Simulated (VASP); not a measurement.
# PaBr3 (Pm-3m) in VASP: notebook

The runs below take PaBr3 through single point, with PBE.

All numbers are computed with VASP 6.6.1; they aren't measurements. Logs are shortened: lines on timing, memory, paths and dates and some standing lists are left out, and cuts for length are marked.

### 1 The cell of the first run

Symmetry: Pm-3m, No. 221, cubic system. The conventional cell has a = 6.538 Å, b = 6.538 Å, c = 6.538 Å, α = 90.00°, β = 90.00°, γ = 90.00°. Within 4.3 Å of Pa (site symmetry m-3m) lie 6 Br at 3.27 Å. Within 4.3 Å of Br (site symmetry 4/mmm) lie 2 Pa at 3.27 Å.

### 2 Single point, PBE, collinear spin

Input file INCAR:

```
SYSTEM = PaBr3
  PREC = Accurate
  ENCUT = 520
  EDIFF = 1E-6
  ISMEAR = 0
  SIGMA = 0.05
  LREAL = .FALSE.
  LASPH = .TRUE.
  NELM = 150
  ALGO = Fast
  ISIF = 2
  LWAVE = .FALSE.
  LCHARG = .TRUE.
  ISPIN = 2
  MAGMOM = 2 0 0 0
  LORBIT = 11
  LMAXMIX = 6
  GGA = PE
  LELF = .TRUE.
  LVHAR = .TRUE.
  NBANDS = 29
```

Input file KPOINTS:

```
regular mesh
0
G
  4 4 4
  0 0 0
```

Input file POSCAR:

```
PaBr3
1.0
    6.5380230572      0.0000000000      0.0000000000
    0.0000000000      6.5380230572      0.0000000000
    0.0000000000      0.0000000000      6.5380230572
Pa Br
1 3
Direct
    0.0000000000      0.0000000000      0.0000000000
    0.5000000000      0.0000000000      0.0000000000
    0.0000000000      0.0000000000      0.5000000000
    0.0000000000      0.5000000000      0.0000000000
```

Potentials or basis: VASP PAW PBE potentials, release 64 (Pa, Br).

Started as:

```
$ cat potpaw_PBE.64/Pa/POTCAR potpaw_PBE.64/Br/POTCAR > POTCAR
$ mpirun -np 1 vasp_std > vasp.out
```

OUTCAR:

```text
SYSTEM = PaBr3
   PREC = Accurate
   ENCUT = 520
   EDIFF = 1E-6
   ISMEAR = 0
   LREAL = .FALSE.
   LASPH = .TRUE.
   NELM = 150
   ISIF = 2
   ISPIN = 2
   LORBIT = 11
   GGA = PE

 ion  position               nearest neighbor table
   1  0.000  0.000  0.000-
   2  0.500  0.000  0.000-
   3  0.000  0.000  0.500-
   4  0.000  0.500  0.000-

  LATTYP: Found a simple cubic cell.
 ALAT       =     6.5380230572

  Lattice vectors:

 A1 = (   6.5380230572,   0.0000000000,   0.0000000000)
 A2 = (   0.0000000000,   6.5380230572,   0.0000000000)
 A3 = (   0.0000000000,   0.0000000000,   6.5380230572)

Analysis of symmetry for initial positions (statically):
=====================================================================
 Subroutine PRICEL returns:
 Original cell was already a primitive cell.

 Routine SETGRP: Setting up the symmetry group for a
 simple cubic supercell.

 Subroutine GETGRP returns: Found 48 space group operations
 (whereof 48 operations were pure point group operations)
 out of a pool of 48 trial point group operations.

The static configuration has the point symmetry O_h .

Analysis of symmetry for dynamics (positions and initial velocities):
=====================================================================
 Subroutine PRICEL returns:
 Original cell was already a primitive cell.

 Routine SETGRP: Setting up the symmetry group for a
 simple cubic supercell.

 Subroutine GETGRP returns: Found 48 space group operations
 (whereof 48 operations were pure point group operations)
 out of a pool of 48 trial point group operations.

The dynamic configuration has the point symmetry O_h .

Analysis of structural, dynamic, and magnetic symmetry:
=====================================================================
 Subroutine PRICEL returns:
 Original cell was already a primitive cell.

 Routine SETGRP: Setting up the symmetry group for a
 simple cubic supercell.

 Subroutine GETGRP returns: Found 48 space group operations
 (whereof 48 operations were pure point group operations)
 out of a pool of 48 trial point group operations.

The overall configuration has the point symmetry O_h .

 Subroutine INISYM returns: Found 48 space group operations
 (whereof 48 operations are pure point group operations),
 and found     1 'primitive' translations

----------------------------------------------------------------------------------------

                                     Primitive cell

  volume of cell :     279.4727

  direct lattice vectors                    reciprocal lattice vectors
     6.538023057  0.000000000  0.000000000     0.152951434  0.000000000  0.000000000
     0.000000000  6.538023057  0.000000000     0.000000000  0.152951434  0.000000000
     0.000000000  0.000000000  6.538023057     0.000000000  0.000000000  0.152951434

  length of vectors
     6.538023057  6.538023057  6.538023057     0.152951434  0.152951434  0.152951434

  position of ions in fractional coordinates (direct lattice)
     0.000000000  0.000000000  0.000000000
     0.500000000  0.000000000  0.000000000
     0.000000000  0.000000000  0.500000000
     0.000000000  0.500000000  0.000000000

  ion indices of the primitive-cell ions
   primitive index   ion index
                 1           1
                 2           2
                 3           3
                 4           4

----------------------------------------------------------------------------------------

 KPOINTS: regular mesh

Automatic generation of k-mesh.
 Grid dimensions read from file:
 generate k-points for:    4    4    4

 Generating k-lattice:

  Cartesian coordinates                     Fractional coordinates (reciprocal lattice)
     0.038237858  0.000000000  0.000000000     0.250000000  0.000000000  0.000000000
     0.000000000  0.038237858  0.000000000     0.000000000  0.250000000  0.000000000
     0.000000000  0.000000000  0.038237858     0.000000000  0.000000000  0.250000000

  Length of vectors
     0.038237858  0.038237858  0.038237858

  Shift w.r.t. Gamma in fractional coordinates (k-lattice)
     0.000000000  0.000000000  0.000000000

 Subroutine IBZKPT returns following result:
 ===========================================

 Found     10 irreducible k-points:

 Following reciprocal coordinates:
            Coordinates               Weight
  0.000000  0.000000  0.000000      1.000000
  0.250000  0.000000  0.000000      6.000000
  0.500000  0.000000  0.000000      3.000000
  0.250000  0.250000  0.000000     12.000000
  0.500000  0.250000  0.000000     12.000000
  0.500000  0.500000  0.000000      3.000000
  0.250000  0.250000  0.250000      8.000000
  0.500000  0.250000  0.250000     12.000000
  0.500000  0.500000  0.250000      6.000000
  0.500000  0.500000  0.500000      1.000000
   k-points           NKPTS =     10   k-points in BZ     NKDIM =     10   number of bands    NBANDS=     29
   number of dos      NEDOS =    301   number of ions     NIONS =      4
   total plane-waves  NPLWV = 125000
   dimension x,y,z NGX =    50 NGY =   50 NGZ =   50
   dimension x,y,z NGXF=   100 NGYF=  100 NGZF=  100
   ions per type =               1   3
   NGX,Y,Z   is equivalent  to a cutoff of  12.71, 12.71, 12.71 a.u.
   NGXF,Y,Z  is equivalent  to a cutoff of  25.43, 25.43, 25.43 a.u.
 SYSTEM =  PaBr3
   PREC   = accura    normal or accurate (medium, high low for compatibility)
   ISTART =      0    job   : 0-new  1-cont  2-samecut
   ICHARG =      2    charge: 1-file 2-atom 10-const
   ISPIN  =      2    spin polarized calculation?
   LNONCOLLINEAR =      F non collinear calculations
   LSORBIT =      F    spin-orbit coupling
   LASPH  =      T    aspherical Exc in radial PAW
   ENCUT  =  520.0 eV  38.22 Ry    6.18 a.u.  12.16 12.16 12.16*2*pi/ulx,y,z
   NELM   =    150;   NELMIN=  2; NELMDL= -5     # of ELM steps
   EDIFF  = 0.1E-05   stopping-criterion for ELM
   LREAL  =      F    real-space projection
   EDIFFG = 0.1E-04   stopping-criterion for IOM
   NSW    =      0    number of steps for IOM
   IBRION =     -1    ionic relax: 0-MD 1-quasi-New 2-CG
   NFREE  =      0    steps in history (QN), initial steepest desc. (CG)
   ISIF   =      2    stress and relaxation
   ISYM   =      2    0-nonsym 1-usesym 2-fastsym
   POTIM  = 0.5000    time-step for ionic-motion
   TEBEG  =    0.0;   TEEND  =   0.0 temperature during run
   PSTRESS=    0.0 pullay stress
   NELECT =      34.0000    total number of electrons
   NUPDOWN=      -1.0000    fix difference up-down
   EMIN   =  10.00;   EMAX   =-10.00  energy-range for DOS
   EFERMI =   0.00;   METHOD = LEGACY
   ISMEAR =     0;   SIGMA  =   0.05  broadening in eV -4-tet -1-fermi 0-gaus
   EFERMI_NEDOS =   21; number of points for ismear=-14 and -15
   IALGO  =     68    algorithm
   IMIX   =      4    mixing-type and parameters
     AMIX     =   0.40;   BMIX     =  1.00
     AMIX_MAG =   1.60;   BMIX_MAG =  1.00
  volume/ion in A,a.u.               =      69.87       471.49
  Fermi-wavevector in a.u.,A,eV,Ry     =   0.811188  1.532922  8.952980  0.658025
  Thomas-Fermi vector in A             =   1.920501
   LORBIT       =     11    0 simple, 1 ext, 2 COOP (PROOUT), +10 PAW based schemes
   GGA     = PE    functional components
   LHFCALC =     F    Hartree Fock is set to
   AEXX    =    0.0000 exact exchange contribution
   IVDW    =     0    specifies the selected vdW correction
   LEPSILON=     F    determine dielectric tensor
   LRPA    =     F    only Hartree local field effects (RPA)
 spin polarized calculation
 RMM-DIIS sequential band-by-band and
 Gauss-broadening in eV      SIGMA  =   0.05
  energy-cutoff  :      520.00
  volume of cell :      279.47
 maximum number of plane-waves:      7568
 NGX is ok and might be reduce to    50
   NGX = 25   NGY = 25   NGZ = 25

 number of electron      33.9999998 magnetization       1.9999995

 Free energy of the ion-electron system (eV)
  ---------------------------------------------------
  ext. energy  EPLUGINS =         0.00000000
  ---------------------------------------------------
  free energy    TOTEN  =       -17.59187966 eV

  energy without entropy =      -17.56647764  energy(sigma->0) =      -17.57917865

 E-fermi :  -0.4374     XC(G=0):  -5.4198

 val. band max:       -0.4406051775   @ k =   0.2500   0.2500   0.2500
 cond. band min:      -0.4358534700   @ k =   0.2500   0.2500   0.0000
 fundamental gap:      0.0047517075
 Fermi energy:        -0.4373655542

 spin component 1

 k-point     1 :       0.0000    0.0000    0.0000
  band No.  band energies     occupation
      1     -43.5806      1.00000
      2     -20.1970      1.00000
      3     -20.1970      1.00000
      4     -20.1969      1.00000
      5     -15.6352      1.00000
      6     -15.5523      1.00000
[... 21 lines left out ...]
     28       0.8146      0.00000
     29       0.8147      0.00000

 k-point     2 :       0.2500    0.0000    0.0000
  band No.  band energies     occupation
      1     -43.5806      1.00000
      2     -20.2118      1.00000
      3     -20.1969      1.00000
      4     -20.1968      1.00000
      5     -15.6158      1.00000
      6     -15.5522      1.00000
[... 21 lines left out ...]
     28       0.8205      0.00000
     29       1.9172      0.00000

 k-point     3 :       0.5000    0.0000    0.0000
  band No.  band energies     occupation
      1     -43.5806      1.00000
      2     -20.2264      1.00000
      3     -20.1968      1.00000
      4     -20.1967      1.00000
      5     -15.6076      1.00000
      6     -15.5520      1.00000
[... 189 lines left out ...]
      4     -20.2113      1.00000
      5     -15.5206      1.00000
      6     -15.4609      1.00000
[... 21 lines left out ...]
     28       3.9364      0.00000
     29       3.9401      0.00000

 k-point    10 :       0.5000    0.5000    0.5000
  band No.  band energies     occupation
      1     -43.5806      1.00000
      2     -20.2260      1.00000
      3     -20.2260      1.00000
      4     -20.2259      1.00000
      5     -15.4608      1.00000
      6     -15.4608      1.00000
[... 21 lines left out ...]
     28       3.8387      0.00000
     29       3.8415      0.00000
 Fermi energy:        -0.4373655542

 spin component 2

 k-point     1 :       0.0000    0.0000    0.0000
  band No.  band energies     occupation
      1     -42.4645      1.00000
      2     -19.3952      1.00000
      3     -19.3952      1.00000
      4     -19.3952      1.00000
      5     -15.6538      1.00000
      6     -15.5738      1.00000
[... 21 lines left out ...]
     28       1.2600      0.00000
     29       1.2601      0.00000

 k-point     2 :       0.2500    0.0000    0.0000
  band No.  band energies     occupation
      1     -42.4645      1.00000
      2     -19.4168      1.00000
      3     -19.3951      1.00000
      4     -19.3951      1.00000
      5     -15.6343      1.00000
      6     -15.5737      1.00000
[... 21 lines left out ...]
     28       1.2741      0.00000
     29       2.2597      0.00000

 k-point     3 :       0.5000    0.0000    0.0000
  band No.  band energies     occupation
      1     -42.4645      1.00000
      2     -19.4379      1.00000
      3     -19.3950      1.00000
      4     -19.3949      1.00000
      5     -15.6271      1.00000
      6     -15.5735      1.00000
[... 190 lines left out ...]
      5     -15.5322      1.00000
      6     -15.4637      1.00000
[... 21 lines left out ...]
     28       4.0615      0.00000
     29       4.0630      0.00000

 k-point    10 :       0.5000    0.5000    0.5000
  band No.  band energies     occupation
      1     -42.4645      1.00000
      2     -19.4374      1.00000
      3     -19.4374      1.00000
      4     -19.4374      1.00000
      5     -15.4636      1.00000
      6     -15.4636      1.00000
[... 21 lines left out ...]
     28       3.9916      0.00000
     29       4.0117      0.00000

------------------------ aborting loop because EDIFF is reached ----------------------------------------

  FORCE on cell =-STRESS in cart. coord.  units (eV):
  Direction    XX          YY          ZZ          XY          YZ          ZX
  --------------------------------------------------------------------------------------
  -------------------------------------------------------------------------------------
  Total       -7.1355940     -7.1355940     -7.1355940      0.0000000      0.0000000     -0.0000000
  in kB      -40.9073523    -40.9073523    -40.9073523      0.0000000      0.0000000     -0.0000000
  external PRESSURE =     -40.9073523 kB  Pullay stress =       0.0000000 kB

 VOLUME and BASIS-vectors are now :
 -----------------------------------------------------------------------------
  energy-cutoff  :      520.00
  volume of cell :      279.47
      direct lattice vectors                 reciprocal lattice vectors
     6.538023057  0.000000000  0.000000000     0.152951434  0.000000000  0.000000000
     0.000000000  6.538023057  0.000000000     0.000000000  0.152951434  0.000000000
     0.000000000  0.000000000  6.538023057     0.000000000  0.000000000  0.152951434

 POSITION                                       TOTAL-FORCE (eV/Angst)
 -----------------------------------------------------------------------------------
      0.00000      0.00000      0.00000         0.000000      0.000000      0.000000
      3.26901      0.00000      0.00000         0.000000      0.000000      0.000000
      0.00000      0.00000      3.26901         0.000000      0.000000      0.000000
      0.00000      3.26901      0.00000         0.000000      0.000000      0.000000
 -----------------------------------------------------------------------------------
    total drift:                                0.000000      0.000000     -0.000000

  FREE ENERGIE OF THE ION-ELECTRON SYSTEM (eV)
  ---------------------------------------------------
  free  energy   TOTEN  =       -17.5918796553 eV

  energy  without entropy=      -17.5664776377  energy(sigma->0) =      -17.57917865

 total charge

# of ion       s       p       d       f       tot
--------------------------------------------------
    1        2.058   5.740   0.345   2.013  10.157
    2        1.601   3.233   0.002   0.000   4.836
    3        1.601   3.233   0.002   0.000   4.836
    4        1.601   3.233   0.002   0.000   4.836
--------------------------------------------------
tot          6.861  15.439   0.352   2.013  24.665

 magnetization (x)

# of ion       s       p       d       f       tot
--------------------------------------------------
    1        0.015   0.023   0.033   1.898   1.969
    2       -0.001  -0.021   0.001   0.000  -0.022
    3       -0.001  -0.021   0.001   0.000  -0.022
    4       -0.001  -0.021   0.001   0.000  -0.022
--------------------------------------------------
tot          0.011  -0.041   0.036   1.898   1.904
```

Run time: 3.9 min. Hardware: 1 thread of Intel Xeon Platinum 8488C (Sapphire Rapids), shared host; peak memory 0.51 GiB.

Results:

| Property | Result |
| --- | --- |
| Free energy | -17.5919 eV |
| Pressure | -4.1 GPa |
| Band gap on the k mesh | zero (filled and empty bands overlap) |
| Net moment | 2.00 μB per cell |
| Site moments | Pa +1.97; Br -0.02 μB |
| Valence electrons inside the program's atomic spheres | Pa 10.16; Br 4.84 |

Caveat: the cell stands under tension; spin-orbit coupling is left out, which moves the levels of the heavy elements.

(Part 1 of 2 ends here.)

The gap in the log of VASP goes by the Fermi energy; the results here count the filled bands.